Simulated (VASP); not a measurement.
# Na2SnN2 (P1) in VASP: single point with r2SCAN

Aim: the single point of Na2SnN2 with r2SCAN.

Program: VASP 6.6.1. These are calculated values, not measurements. Logs are shortened: lines on timing, memory, paths and dates and some standing lists are left out, and cuts for length are marked.

### Step 1. The cell of the first run

The typed cell holds 5 atoms: a = 3.325 Å, b = 3.318 Å, c = 10.901 Å, α = 89.89°, β = 90.77°, γ = 60.30°.

### Step 2. Single point, r2SCAN

File POSCAR:

```
Na2SnN2
1.0
    1.6713980000      2.8738150000     -0.0223980000
   -1.6650230000      2.8701350000      0.0031600000
   -0.0835810000     -0.0363230000     10.9008150000
Sn Na N
1 2 2
Direct
    0.0283290000      0.9004610000      0.0183140000
    0.2820120000      0.3572200000      0.2679330000
    0.6755370000      0.6679900000      0.7471120000
    0.6114360000      0.6540050000      0.1209090000
    0.4101510000      0.2601510000      0.5828480000
```

File INCAR.step1:

```
ALGO     = Normal         # electronic algorithm
EDIFF    = 1E-5           # SCF threshold, eV
ENCUT    = 580            # plane-wave cutoff, eV
GGA      = PE             # functional
GGA_COMPAT= F            
ISMEAR   = -1             # smearing method
LASPH    = T              # aspherical terms in the spheres
LCHARG   = F              # write CHGCAR
LREAL    = F              # projectors in reciprocal space
LWAVE    = T              # write WAVECAR
NBANDS   = 27             # bands
NELM     = 120            # most SCF steps
PREC     = Accurate       # precision mode
SIGMA    = 0.1            # smearing width, eV
```

File INCAR.step2:

```
ALGO     = Normal         # electronic algorithm
EDIFF    = 1E-6           # SCF threshold, eV
ENCUT    = 580            # plane-wave cutoff, eV
GGA_COMPAT= F            
ISIF     = 2              # what is computed and relaxed
ISMEAR   = -1             # smearing method
ISTART   = 1            
LASPH    = T              # aspherical terms in the spheres
LCHARG   = F              # write CHGCAR
LMIXTAU  = T            
LREAL    = F              # projectors in reciprocal space
LWAVE    = F              # write WAVECAR
METAGGA  = R2SCAN         # meta-GGA
NBANDS   = 27             # bands
NELM     = 120            # most SCF steps
PREC     = Accurate       # precision mode
SIGMA    = 0.1            # smearing width, eV
```

File KPOINTS:

```
Automatic mesh
0
Gamma
  6 6 2
  0 0.5 0
```

Potentials or basis: VASP PAW PBE potentials, release 64 (Sn_d, Na_pv, N).

Launch:

```console
$ cat potpaw_PBE.64/Sn_d/POTCAR potpaw_PBE.64/Na_pv/POTCAR potpaw_PBE.64/N/POTCAR > POTCAR
$ cp INCAR.step1 INCAR
$ mpirun -np 1 vasp_std > vasp.out
$ cp INCAR.step2 INCAR
$ mpirun -np 1 vasp_std > vasp.out
```

OUTCAR:

```text
EDIFF = 1E-6
   ENCUT = 580
   ISIF = 2
   ISMEAR = -1
   ISTART = 1
   LASPH = T
   LREAL = F
   METAGGA = R2SCAN
   NELM = 120
   PREC = Accurate

 ion  position               nearest neighbor table
   1  0.028  0.900  0.018-   4 2.01   4 2.24   4 2.46   2 3.13
   2  0.282  0.357  0.268-   1 3.13
   3  0.676  0.668  0.747-
   4  0.611  0.654  0.121-   1 2.01   1 2.24   1 2.46
   5  0.410  0.260  0.583-

  LATTYP: Found a triclinic cell.
 ALAT       =     3.3365209190
 B/A-ratio  =     0.9944879861
 C/A-ratio  =     3.2672344036
 COS(alpha) =     0.0019174982
 COS(beta)  =     0.0153303930
 COS(gamma) =     0.5008338301

  Lattice vectors:

 A1 = (   3.3364210000,   0.0036800000,  -0.0255580000)
 A2 = (   1.6650230000,  -2.8701350000,  -0.0031600000)
 A3 = (   0.0835810000,   0.0363230000, -10.9008150000)

Analysis of symmetry for initial positions (statically):
=====================================================================
 Subroutine PRICEL returns:
 Original cell was already a primitive cell.

 Routine SETGRP: Setting up the symmetry group for a
 triclinic supercell.

 Subroutine GETGRP returns: Found  1 space group operations
 (whereof  1 operations were pure point group operations)
 out of a pool of  2 trial point group operations.

The static configuration has the point symmetry C_1 .

Analysis of symmetry for dynamics (positions and initial velocities):
=====================================================================
 Subroutine PRICEL returns:
 Original cell was already a primitive cell.

 Routine SETGRP: Setting up the symmetry group for a
 triclinic supercell.

 Subroutine GETGRP returns: Found  1 space group operations
 (whereof  1 operations were pure point group operations)
 out of a pool of  2 trial point group operations.

The dynamic configuration has the point symmetry C_1 .

 Subroutine INISYM returns: Found  1 space group operations
 (whereof  1 operations are pure point group operations),
 and found     1 'primitive' translations

----------------------------------------------------------------------------------------

                                     Primitive cell

  volume of cell :     104.4455

  direct lattice vectors                    reciprocal lattice vectors
     1.671398000  2.873815000 -0.022398000     0.299552729  0.173773392  0.002875830
    -1.665023000  2.870135000  0.003160000    -0.299927916  0.174423346 -0.001718467
    -0.083581000 -0.036323000 10.900815000     0.000702439  0.000306491  0.091742667

  length of vectors
     3.324588034  3.318129969 10.901195935     0.346319649  0.346962839  0.091745868

  position of ions in fractional coordinates (direct lattice)
     0.028329000  0.900461000  0.018314000
     0.282012000  0.357220000  0.267933000
     0.675537000  0.667990000  0.747112000
     0.611436000  0.654005000  0.120909000
     0.410151000  0.260151000  0.582848000

  ion indices of the primitive-cell ions
   primitive index   ion index
                 1           1
                 2           2
                 3           3
                 4           4
                 5           5

----------------------------------------------------------------------------------------

 KPOINTS: Automatic mesh

Automatic generation of k-mesh.
 Grid dimensions read from file:
 generate k-points for:    6    6    2

 Generating k-lattice:

  Cartesian coordinates                     Fractional coordinates (reciprocal lattice)
     0.049925455  0.028962232  0.000479305     0.166666667 -0.000000000 -0.000000000
    -0.049987986  0.029070558 -0.000286411    -0.000000000  0.166666667  0.000000000
     0.000351219  0.000153245  0.045871334     0.000000000 -0.000000000  0.500000000

  Length of vectors
     0.057719942  0.057827140  0.045872934

  Shift w.r.t. Gamma in fractional coordinates (k-lattice)
     0.000000000  0.500000000  0.000000000

 Subroutine IBZKPT returns following result:
 ===========================================

 Found     36 irreducible k-points:

 Following reciprocal coordinates:
            Coordinates               Weight
 -0.000000  0.083333  0.000000      2.000000
  0.166667  0.083333 -0.000000      2.000000
  0.333333  0.083333  0.000000      2.000000
  0.500000  0.083333  0.000000      2.000000
 -0.333333  0.083333  0.000000      2.000000
 -0.166667  0.083333  0.000000      2.000000
[... 16 lines left out ...]
 -0.333333  0.083333  0.500000      2.000000
 -0.166667  0.083333  0.500000      2.000000
 [... further k-points ...]
   k-points           NKPTS =     36   k-points in BZ     NKDIM =     36   number of bands    NBANDS=     27
   number of dos      NEDOS =    301   number of ions     NIONS =      5
   total plane-waves  NPLWV =  70560
   dimension x,y,z NGX =    28 NGY =   28 NGZ =   90
   dimension x,y,z NGXF=    56 NGYF=   56 NGZF=  180
   ions per type =               1   2   2
   NGX,Y,Z   is equivalent  to a cutoff of  14.00, 14.03, 13.73 a.u.
   NGXF,Y,Z  is equivalent  to a cutoff of  28.00, 28.06, 27.45 a.u.
 SYSTEM =  unknown system
   PREC   = accura    normal or accurate (medium, high low for compatibility)
   ISTART =      1    job   : 0-new  1-cont  2-samecut
   ICHARG =      0    charge: 1-file 2-atom 10-const
   ISPIN  =      1    spin polarized calculation?
   LNONCOLLINEAR =      F non collinear calculations
   LSORBIT =      F    spin-orbit coupling
   LASPH  =      T    aspherical Exc in radial PAW
   ENCUT  =  580.0 eV  42.63 Ry    6.53 a.u.   6.53  6.52 21.41*2*pi/ulx,y,z
   NELM   =    120;   NELMIN=  2; NELMDL=  0     # of ELM steps
   EDIFF  = 0.1E-05   stopping-criterion for ELM
   LREAL  =      F    real-space projection
[... 7 lines left out ...]
   TEBEG  =    0.0;   TEEND  =   0.0 temperature during run
   PSTRESS=    0.0 pullay stress
   NELECT =      38.0000    total number of electrons
   NUPDOWN=      -1.0000    fix difference up-down
   EMIN   =  10.00;   EMAX   =-10.00  energy-range for DOS
   EFERMI =   0.00;   METHOD = LEGACY
   ISMEAR =    -1;   SIGMA  =   0.10  broadening in eV -4-tet -1-fermi 0-gaus
   EFERMI_NEDOS =   21; number of points for ismear=-14 and -15
   IALGO  =     38    algorithm
   IMIX   =      4    mixing-type and parameters
     AMIX     =   0.40;   BMIX     =  1.00
     AMIX_MAG =   1.60;   BMIX_MAG =  1.00
  volume/ion in A,a.u.               =      20.89       140.97
  Fermi-wavevector in a.u.,A,eV,Ry     =   1.168708  2.208539 18.583916  1.365879
  Thomas-Fermi vector in A             =   2.305191
   LORBIT       =      0    0 simple, 1 ext, 2 COOP (PROOUT), +10 PAW based schemes
   METAGGA = R2SCAN    functional components
   LHFCALC =     F    Hartree Fock is set to
   AEXX    =    0.0000 exact exchange contribution
   IVDW    =     0    specifies the selected vdW correction
   LEPSILON=     F    determine dielectric tensor
   LRPA    =     F    only Hartree local field effects (RPA)
 non-spin polarized calculation
  energy-cutoff  :      580.00
  volume of cell :      104.45
 maximum number of plane-waves:      3350
 NGX is ok and might be reduce to    28
   NGX = 13   NGY = 13   NGZ = 43

 number of electron      37.9999994 magnetization

 Free energy of the ion-electron system (eV)
  ---------------------------------------------------
  ext. energy  EPLUGINS =         0.00000000
  ---------------------------------------------------
  free energy    TOTEN  =       -45.77950799 eV

  energy without entropy =      -45.71310782  energy(sigma->0) =      -45.74630791

 E-fermi :   2.1436     XC(G=0):  -8.7658

 val. band max:        2.0848607330   @ k =   0.5000   0.2500   0.5000
 cond. band min:       2.2164698199   @ k =  -0.1667   0.4167   0.0000
 fundamental gap:      0.1316090870
 Fermi energy:         2.1436324549

 k-point     1 :      -0.0000    0.0833    0.0000
  band No.  band energies     occupation
      1     -23.4328      2.00000
      2     -23.4043      2.00000
      3     -23.3998      2.00000
      4     -22.2554      2.00000
      5     -22.2349      2.00000
      6     -22.2329      2.00000
[... 19 lines left out ...]
     26      10.8532      0.00000
     27      12.2248      0.00000

 k-point     2 :       0.1667    0.0833   -0.0000
  band No.  band energies     occupation
      1     -23.4307      2.00000
      2     -23.4171      2.00000
      3     -23.4003      2.00000
      4     -22.2670      2.00000
      5     -22.2349      2.00000
      6     -22.2319      2.00000
[... 19 lines left out ...]
     26      10.2519      0.00000
     27      12.3697      0.00000

 k-point     3 :       0.3333    0.0833    0.0000
  band No.  band energies     occupation
      1     -23.4616      2.00000
      2     -23.4338      2.00000
      3     -23.3926      2.00000
      4     -22.3038      2.00000
      5     -22.2427      2.00000
      6     -22.2264      2.00000
[... 19 lines left out ...]
     26      10.1929      0.00000
     27      10.9222      0.00000

 k-point     4 :       0.5000    0.0833    0.0000
  band No.  band energies     occupation
      1     -23.4908      2.00000
      2     -23.4391      2.00000
      3     -23.3868      2.00000
      4     -22.3296      2.00000
      5     -22.2501      2.00000
      6     -22.2213      2.00000
[... 19 lines left out ...]
     26       8.7834      0.00000
     27      10.3466      0.00000
[... 516 lines left out ...]
      4     -22.3296      2.00000
      5     -22.2501      2.00000
      6     -22.2213      2.00000
[... 19 lines left out ...]
     26       8.9573      0.00000
     27      10.6313      0.00000

 k-point    23 :      -0.3333    0.0833    0.5000
  band No.  band energies     occupation
      1     -23.4842      2.00000
      2     -23.4325      2.00000
      3     -23.3892      2.00000
      4     -22.3194      2.00000
      5     -22.2482      2.00000
      6     -22.2231      2.00000
[... 19 lines left out ...]
     26       9.7073      0.00000
     27      10.4496      0.00000

 k-point    24 :      -0.1667    0.0833    0.5000
  band No.  band energies     occupation
      1     -23.4540      2.00000
      2     -23.4147      2.00000
      3     -23.3974      2.00000
      4     -22.2825      2.00000
      5     -22.2395      2.00000
      6     -22.2299      2.00000
[... 19 lines left out ...]
     26      10.7353      0.00000
     27      11.4661      0.00000

 [... further k-points ...]

------------------------ aborting loop because EDIFF is reached ----------------------------------------

  FORCE on cell =-STRESS in cart. coord.  units (eV):
  Direction    XX          YY          ZZ          XY          YZ          ZX
  --------------------------------------------------------------------------------------
  -------------------------------------------------------------------------------------
  Total       -0.0565124     -0.4865906     -4.8021086      0.4434892      0.5020456      2.5734765
  in kB       -0.8668908     -7.4642249    -73.6636018      6.8030552      7.7013020     39.4767305
  external PRESSURE =     -27.3315725 kB  Pullay stress =       0.0000000 kB

 VOLUME and BASIS-vectors are now :
 -----------------------------------------------------------------------------
  energy-cutoff  :      580.00
  volume of cell :      104.45
      direct lattice vectors                 reciprocal lattice vectors
     1.671398000  2.873815000 -0.022398000     0.299552729  0.173773392  0.002875830
    -1.665023000  2.870135000  0.003160000    -0.299927916  0.174423346 -0.001718467
    -0.083581000 -0.036323000 10.900815000     0.000702439  0.000306491  0.091742667

 POSITION                                       TOTAL-FORCE (eV/Angst)
 -----------------------------------------------------------------------------------
     -1.45347      2.66519      0.20185        -1.936941     -0.686407     -0.521935
     -0.14582      1.82599      2.91550         0.133284     -0.165365      0.340107
     -0.04557      3.83145      8.13111         0.153162     -0.073081     -0.904037
     -0.07709      3.62984      1.30638         1.815738      0.872900      0.878009
      0.20365      1.90420      6.34515        -0.165243      0.051954      0.207856
 -----------------------------------------------------------------------------------
    total drift:                               -0.021627     -0.001724     -0.001973

  FREE ENERGIE OF THE ION-ELECTRON SYSTEM (eV)
  ---------------------------------------------------
  free  energy   TOTEN  =       -45.7795079946 eV

  energy  without entropy=      -45.7131078157  energy(sigma->0) =      -45.74630791
```

It took 11 min on 1 thread of Intel Xeon 8481C, shared host; peak memory 0.34 GiB.

Results:

```yaml
Free_energy: -45.7795 eV
Pressure: -2.7 GPa
Largest_force: 2.198 eV/Å
Band_gap_on_the_k_mesh: zero (bands 19 and 20 overlap by 0.93 eV)
```

Forces on the atoms (eV/Å):
```
Sn  -1.937 -0.686 -0.522
Na   0.133 -0.165  0.340
Na   0.153 -0.073 -0.904
N    1.816  0.873  0.878
N   -0.165  0.052  0.208
```

Levels at points of the mesh, in eV from the Fermi level:
```csv
k point,band 17,band 18,band 19,band 20,band 21,band 22
"(0.00, 0.08, 0.00)",-1.75,-1.25,0.72,0.93,1.54,2.25
```

Caveat: the k points lie up to 0.36 Å⁻¹ apart, too coarse for converged energies and pressures of a metal; the PAW data sets were made with another functional, which shifts forces and pressure a little; spin-orbit coupling is left out, which moves the levels of the heavy elements.

The gap in the log of VASP goes by the Fermi energy; the results here count the filled bands.